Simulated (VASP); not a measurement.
The system is Tb4WO.

```
Tb W O
1.0
     5.27745    0.00000    0.00000
     0.00000    5.27745    0.00000
     0.00000    0.00000    4.76309
Tb W O
4 1 1
Direct
  0.00000 0.00000 0.50000
  0.00000 0.50000 0.00000
  0.50000 0.00000 0.00000
  0.50000 0.50000 0.00000
  0.00000 0.00000 0.00000
  0.50000 0.50000 0.50000
```

The cell was generated, and may not be a known phase.

* Program: VASP 6.6.1
* Task: relaxation of cell and atoms
* Functional: PBE
* Potentials or basis: VASP PAW PBE potentials, release 64 (Tb_3, W_sv, O), 4f in core
* Cutoff: 600 eV
* k mesh: 3 × 3 × 4
* Occupations: gaussian, width 0.2 eV
* Spin: no spin polarisation

At the start: pressure 25.8 GPa; volume 22.11 Å³/atom.

Problem. Where does the relaxation end?

Solution. Over 6 steps the energy falls by 559.0 meV/atom and the volume is 30.23 Å³/atom (+36.7 %); space group P4/mmm (No. 123, to 0.1 Å) before and after.

The path:
```tsv
step	energy change (eV)	largest force (eV/Å)	pressure (GPa)	volume (Å³)
1	0.0000	0.0000	25.79	132.66
2	-2.5322	0.0000	-6.24	213.00
3	-3.1531	0.0000	-0.49	180.28
4	-3.1542	0.0000	-0.95	182.11
5	-3.3470	0.0000	0.66	181.23
6	-3.3541	0.0000	0.32	181.40
```

Final structure:
```yaml
crystal:
  lattice:
    - [6.08061, 0.00000, 0.00000]
    - [0.00000, 6.08061, 0.00000]
    - [0.00000, 0.00000, 4.90606]
  atoms:
    - { symbol: Tb, position: [0.00000, 0.00000, 0.50000] }
    - { symbol: Tb, position: [0.00000, 0.50000, 0.00000] }
    - { symbol: Tb, position: [0.50000, 0.00000, 0.00000] }
    - { symbol: Tb, position: [0.50000, 0.50000, 0.00000] }
    - { symbol: W, position: [0.00000, 0.00000, 0.00000] }
    - { symbol: O, position: [0.50000, 0.50000, 0.50000] }
```

Caveat: the k points lie up to 0.34 Å⁻¹ apart in the final cell, too coarse for converged energies and pressures of a metal; the volume moved by over 15 % at a fixed basis, so the end points are rough; the run has no spin polarisation.

Run time: the PBE cell relaxation behind this (6 atoms in its input) took 2.7 min of wall time on one MPI rank of Intel Xeon 6975P-C (Granite Rapids). Command: `mpirun -np 1 vasp_std > vasp.out`. The host was shared with other jobs, which can slow a run.
